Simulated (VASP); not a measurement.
# ZrC (R-3m) in VASP: single point with PBEsol

Aim: the single point of ZrC with PBEsol.

All numbers are computed with VASP 6.6.1; they aren't measurements. Logs are shortened: lines on timing, memory, paths and dates and some standing lists are left out, and cuts for length are marked.

## 1. The cell of the first run

It takes space group R-3m (No. 166, trigonal). Conventional cell: a = 3.219 Å, b = 3.219 Å, c = 8.210 Å, α = 90.00°, β = 90.00°, γ = 120.00°. Zr (site symmetry -3m) has 6 C at 2.31 Å and 12 Zr at 3.22 to 3.31 Å within 3.4 Å. Within 3.4 Å of C (site symmetry -3m) lie 6 Zr at 2.31 Å and 12 C at 3.22 to 3.31 Å.

## 2. Single point, PBEsol

File INCAR:

```
SYSTEM = ZrC
ALGO     = Normal         ! electronic algorithm
EDIFF    = 1E-6           ! SCF threshold, eV
ENCUT    = 600            ! plane-wave cutoff, eV
GGA      = PS             ! functional
GGA_COMPAT= .False.      
ISIF     = 2              ! what is computed and relaxed
ISMEAR   = 0              ! smearing method
LASPH    = .True.         ! aspherical terms in the spheres
LCHARG   = .False.        ! write CHGCAR
LREAL    = .False.        ! projectors in reciprocal space
LWAVE    = .False.        ! write WAVECAR
NBANDS   = 15             ! bands
NELM     = 120            ! most SCF steps
PREC     = Accurate       ! precision mode
SIGMA    = 0.1            ! smearing width, eV
```

File KPOINTS:

```
k-points
0
Gamma
  12 12 12
  0 0 0
```

File POSCAR:

```
ZrC
1.0
    3.2188796041      0.0000000000      0.0000000000
   -1.6094398020      2.7876315089      0.0000000000
    1.6094398020      0.9292105029      2.7367775958
Zr C
1 1
Direct
    0.0000000000      0.0000000000      0.0000000000
    0.0000000000      0.5000000000      0.5000000000
```

Potentials or basis: VASP PAW PBE potentials, release 64 (Zr_sv, C).

On the command line:

```sh
cat potpaw_PBE.64/Zr_sv/POTCAR potpaw_PBE.64/C/POTCAR > POTCAR
mpirun -np 1 vasp_std > vasp.out
```

OUTCAR:

```text
SYSTEM = ZrC
   EDIFF = 1E-6
   ENCUT = 600
   GGA = PS
   ISIF = 2
   ISMEAR = 0
   LASPH = .True.
   LREAL = .False.
   NELM = 120
   PREC = Accurate

 ion  position               nearest neighbor table
   1  0.000  0.000  0.000-   2 2.31   2 2.31   2 2.31   2 2.31   2 2.31   2 2.31
   2  0.000  0.500  0.500-   1 2.31   1 2.31   1 2.31   1 2.31   1 2.31   1 2.31

  LATTYP: Found a trigonal (rhomboedric) cell.
 ALAT       =     3.3081233720
 COS(alpha) =     0.5266132747

  Lattice vectors:

 A1 = (  -0.0000000001,  -1.8584210060,   2.7367775958)
 A2 = (   1.6094398020,   0.9292105029,   2.7367775958)
 A3 = (  -1.6094398021,   0.9292105029,   2.7367775958)

Analysis of symmetry for initial positions (statically):
=====================================================================
 Subroutine PRICEL returns:
 Original cell was already a primitive cell.

 Routine SETGRP: Setting up the symmetry group for a
 trigonal (rhombohedral) supercell.

 Subroutine GETGRP returns: Found 12 space group operations
 (whereof 12 operations were pure point group operations)
 out of a pool of 12 trial point group operations.

The static configuration has the point symmetry D_3d.

Analysis of symmetry for dynamics (positions and initial velocities):
=====================================================================
 Subroutine PRICEL returns:
 Original cell was already a primitive cell.

 Routine SETGRP: Setting up the symmetry group for a
 trigonal (rhombohedral) supercell.

 Subroutine GETGRP returns: Found 12 space group operations
 (whereof 12 operations were pure point group operations)
 out of a pool of 12 trial point group operations.

The dynamic configuration has the point symmetry D_3d.

 Subroutine INISYM returns: Found 12 space group operations
 (whereof 12 operations are pure point group operations),
 and found     1 'primitive' translations

----------------------------------------------------------------------------------------

                                     Primitive cell

  volume of cell :      24.5572

  direct lattice vectors                    reciprocal lattice vectors
     3.218879604  0.000000000  0.000000000     0.310667103  0.179363735 -0.243595485
    -1.609439802  2.787631509  0.000000000     0.000000000  0.358727471 -0.121797743
     1.609439802  0.929210503  2.736777596     0.000000000  0.000000000  0.365393228

  length of vectors
     3.218879604  3.218879604  3.308123372     0.433617526  0.378840452  0.365393228

  position of ions in fractional coordinates (direct lattice)
     0.000000000  0.000000000  0.000000000
     1.000000000  0.500000000  0.500000000

  ion indices of the primitive-cell ions
   primitive index   ion index
                 1           1
                 2           2

----------------------------------------------------------------------------------------

 KPOINTS: k-points

Automatic generation of k-mesh.
 Grid dimensions read from file:
 generate k-points for:   12   12   12

 Generating k-lattice:

  Cartesian coordinates                     Fractional coordinates (reciprocal lattice)
     0.025888925  0.014946978 -0.020299624     0.083333333 -0.000000000  0.000000000
     0.000000000  0.029893956 -0.010149812     0.000000000  0.083333333  0.000000000
     0.000000000  0.000000000  0.030449436     0.000000000  0.000000000  0.083333333

  Length of vectors
     0.036134794  0.031570038  0.030449436

  Shift w.r.t. Gamma in fractional coordinates (k-lattice)
     0.000000000  0.000000000  0.000000000

 Subroutine IBZKPT returns following result:
 ===========================================

 Found    189 irreducible k-points:

 Following reciprocal coordinates:
            Coordinates               Weight
  0.000000  0.000000  0.000000      1.000000
  0.083333 -0.000000  0.000000      6.000000
  0.166667 -0.000000  0.000000      6.000000
  0.250000 -0.000000  0.000000      6.000000
  0.333333 -0.000000  0.000000      6.000000
  0.416667 -0.000000  0.000000      6.000000
[... 16 lines left out ...]
  0.166667  0.250000  0.000000     12.000000
  0.250000  0.250000  0.000000     12.000000
 [... further k-points ...]
   k-points           NKPTS =    189   k-points in BZ     NKDIM =    189   number of bands    NBANDS=     15
   number of dos      NEDOS =    301   number of ions     NIONS =      2
   total plane-waves  NPLWV =  21952
   dimension x,y,z NGX =    28 NGY =   28 NGZ =   28
   dimension x,y,z NGXF=    56 NGYF=   56 NGZF=   56
   ions per type =               1   1
   NGX,Y,Z   is equivalent  to a cutoff of  14.46, 14.46, 14.07 a.u.
   NGXF,Y,Z  is equivalent  to a cutoff of  28.92, 28.92, 28.14 a.u.
 SYSTEM =  ZrC
   PREC   = accura    normal or accurate (medium, high low for compatibility)
   ISTART =      0    job   : 0-new  1-cont  2-samecut
   ICHARG =      2    charge: 1-file 2-atom 10-const
   ISPIN  =      1    spin polarized calculation?
   LNONCOLLINEAR =      F non collinear calculations
   LSORBIT =      F    spin-orbit coupling
   LASPH  =      T    aspherical Exc in radial PAW
   ENCUT  =  600.0 eV  44.10 Ry    6.64 a.u.   6.43  6.43  6.61*2*pi/ulx,y,z
   NELM   =    120;   NELMIN=  2; NELMDL= -5     # of ELM steps
   EDIFF  = 0.1E-05   stopping-criterion for ELM
   LREAL  =      F    real-space projection
   EDIFFG = 0.1E-04   stopping-criterion for IOM
   NSW    =      0    number of steps for IOM
   IBRION =     -1    ionic relax: 0-MD 1-quasi-New 2-CG
   NFREE  =      0    steps in history (QN), initial steepest desc. (CG)
   ISIF   =      2    stress and relaxation
   ISYM   =      2    0-nonsym 1-usesym 2-fastsym
   POTIM  = 0.5000    time-step for ionic-motion
   TEBEG  =    0.0;   TEEND  =   0.0 temperature during run
   PSTRESS=    0.0 pullay stress
   NELECT =      16.0000    total number of electrons
   NUPDOWN=      -1.0000    fix difference up-down
   EMIN   =  10.00;   EMAX   =-10.00  energy-range for DOS
   EFERMI =   0.00;   METHOD = LEGACY
   ISMEAR =     0;   SIGMA  =   0.10  broadening in eV -4-tet -1-fermi 0-gaus
   EFERMI_NEDOS =   21; number of points for ismear=-14 and -15
   IALGO  =     38    algorithm
   IMIX   =      4    mixing-type and parameters
     AMIX     =   0.40;   BMIX     =  1.00
     AMIX_MAG =   1.60;   BMIX_MAG =  1.00
  volume/ion in A,a.u.               =      12.28        82.86
  Fermi-wavevector in a.u.,A,eV,Ry     =   1.419237  2.681969 27.405317  2.014234
  Thomas-Fermi vector in A             =   2.540279
   LORBIT       =      0    0 simple, 1 ext, 2 COOP (PROOUT), +10 PAW based schemes
   GGA     = PS    functional components
   LHFCALC =     F    Hartree Fock is set to
   AEXX    =    0.0000 exact exchange contribution
   IVDW    =     0    specifies the selected vdW correction
   LEPSILON=     F    determine dielectric tensor
   LRPA    =     F    only Hartree local field effects (RPA)
 non-spin polarized calculation
 Gauss-broadening in eV      SIGMA  =   0.10
  energy-cutoff  :      600.00
  volume of cell :       24.56
 maximum number of plane-waves:       840
 NGX is ok and might be reduce to    28

 number of electron      16.0000000 magnetization

 Free energy of the ion-electron system (eV)
  ---------------------------------------------------
  ext. energy  EPLUGINS =         0.00000000
  ---------------------------------------------------
  free energy    TOTEN  =       -20.51895506 eV

  energy without entropy =      -20.51743976  energy(sigma->0) =      -20.51819741

 E-fermi :  10.1679     XC(G=0): -12.5570

 val. band max:       10.1315316583   @ k =   0.4167  -0.0000   0.0833
 cond. band min:      10.1727059735   @ k =   0.5000  -0.0000   0.0000
 fundamental gap:      0.0411743151
 Fermi energy:        10.1678624033

 k-point     1 :       0.0000    0.0000    0.0000
  band No.  band energies     occupation
      1     -37.6224      2.00000
      2     -15.3600      2.00000
      3     -15.2985      2.00000
      4     -15.2985      2.00000
      5      -1.3268      2.00000
      6      10.8442      0.00000
      7      10.9435      0.00000
      8      11.2077      0.00000
      9      11.2077      0.00000
     10      11.3847      0.00000
     11      11.3847      0.00000
     12      13.1379      0.00000
     13      13.1379      0.00000
     14      18.1186      0.00000
     15      20.6505      0.00000

 k-point     2 :       0.0833   -0.0000    0.0000
  band No.  band energies     occupation
      1     -37.6106      2.00000
      2     -15.4049      2.00000
      3     -15.3515      2.00000
      4     -15.3216      2.00000
      5      -1.0987      2.00000
      6       9.5262      2.00000
      7      10.1896      0.75881
      8      10.4657      0.00003
      9      10.9217      0.00000
     10      12.1972      0.00000
     11      12.4437      0.00000
     12      13.2504      0.00000
     13      14.6691      0.00000
     14      18.6103      0.00000
     15      21.2751      0.00000

 k-point     3 :       0.1667   -0.0000    0.0000
  band No.  band energies     occupation
      1     -37.5782      2.00000
      2     -15.5815      2.00000
      3     -15.4317      2.00000
      4     -15.3842      2.00000
      5      -0.5330      2.00000
      6       7.7212      2.00000
      7       9.7272      2.00000
      8      10.0056      1.97825
      9      10.2075      0.57555
     10      13.4544      0.00000
     11      13.5617      0.00000
     12      13.8887      0.00000
     13      16.2462      0.00000
     14      20.1526      0.00000
     15      22.8974      0.00000
[... 343 lines left out ...]
 k-point    23 :       0.1667    0.2500    0.0000
  band No.  band energies     occupation
      1     -37.4912      2.00000
      2     -16.1498      2.00000
      3     -15.5249      2.00000
      4     -15.5097      2.00000
      5       0.9553      2.00000
      6       5.9553      2.00000
      7       7.5720      2.00000
      8       7.9974      2.00000
      9      12.0420      0.00000
     10      14.8361      0.00000
     11      15.6641      0.00000
     12      17.8394      0.00000
     13      18.8324      0.00000
     14      21.2537      0.00000
     15      24.4756      0.00000

 k-point    24 :       0.2500    0.2500    0.0000
  band No.  band energies     occupation
      1     -37.4627      2.00000
      2     -16.1654      2.00000
      3     -15.7008      2.00000
      4     -15.5662      2.00000
      5       0.8051      2.00000
      6       6.3839      2.00000
      7       7.6905      2.00000
      8       8.1535      2.00000
      9      11.8617      0.00000
     10      15.2528      0.00000
     11      16.0182      0.00000
     12      17.9288      0.00000
     13      19.0437      0.00000
     14      21.6346      0.00000
     15      23.6912      0.00000

 [... further k-points ...]

------------------------ aborting loop because EDIFF is reached ----------------------------------------

  FORCE on cell =-STRESS in cart. coord.  units (eV):
  Direction    XX          YY          ZZ          XY          YZ          ZX
  --------------------------------------------------------------------------------------
  -------------------------------------------------------------------------------------
  Total        2.1267293      2.1267293      0.0469965      0.0000000     -0.0000000     -0.0000000
  in kB      138.7532568    138.7532568      3.0661725      0.0000000     -0.0000000     -0.0000000
  external PRESSURE =      93.5242287 kB  Pullay stress =       0.0000000 kB

 VOLUME and BASIS-vectors are now :
 -----------------------------------------------------------------------------
  energy-cutoff  :      600.00
  volume of cell :       24.56
      direct lattice vectors                 reciprocal lattice vectors
     3.218879604  0.000000000  0.000000000     0.310667103  0.179363735 -0.243595485
    -1.609439802  2.787631509  0.000000000     0.000000000  0.358727471 -0.121797743
     1.609439802  0.929210503  2.736777596     0.000000000  0.000000000  0.365393228

 POSITION                                       TOTAL-FORCE (eV/Angst)
 -----------------------------------------------------------------------------------
      0.00000      0.00000      0.00000        -0.000000     -0.000000      0.000000
      0.00000      1.85842      1.36839         0.000000      0.000000      0.000000
 -----------------------------------------------------------------------------------
    total drift:                               -0.000000      0.000000     -0.000000

  FREE ENERGIE OF THE ION-ELECTRON SYSTEM (eV)
  ---------------------------------------------------
  free  energy   TOTEN  =       -20.5189550556 eV

  energy  without entropy=      -20.5174397595  energy(sigma->0) =      -20.51819741
```

Run time: 90 s. Hardware: 1 thread of Intel Xeon 8481C, shared host; peak memory 0.23 GiB.

What came out:

```yaml
Free_energy: -20.5190 eV
Pressure: 9.4 GPa
Band_gap_on_the_k_mesh: zero (bands 8 and 9 overlap by 1.32 eV)
```

Stress tensor (GPa, compression positive):
```
13.88  0.00  0.00
 0.00 13.88  0.00
 0.00  0.00  0.31
```

Levels at points of the mesh, in eV from the Fermi level:
```csv
k point,band 4,band 5,band 6,band 7,band 8,band 9,band 10,band 11,band 12,band 13
"(0.00, 0.00, 0.00)",-25.47,-11.49,0.68,0.78,1.04,1.04,1.22,1.22,2.97,2.97
"(0.50, 0.00, 0.00)",-25.80,-10.36,-2.03,-1.99,0.00,0.23,4.72,6.04,6.09,8.71
"(0.00, 0.50, 0.00)",-25.59,-8.04,-5.58,-3.43,-3.02,4.42,5.10,5.89,6.66,10.80
"(0.00, 0.00, 0.50)",-25.54,-8.20,-5.56,-2.91,-2.91,4.60,4.60,5.46,6.88,10.58
```

Caveat: the stress differs along the axes, from 0 to 14 GPa; the PAW data sets were made with another functional, which shifts forces and pressure a little.

The gap in the log of VASP goes by the Fermi energy; the results here count the filled bands.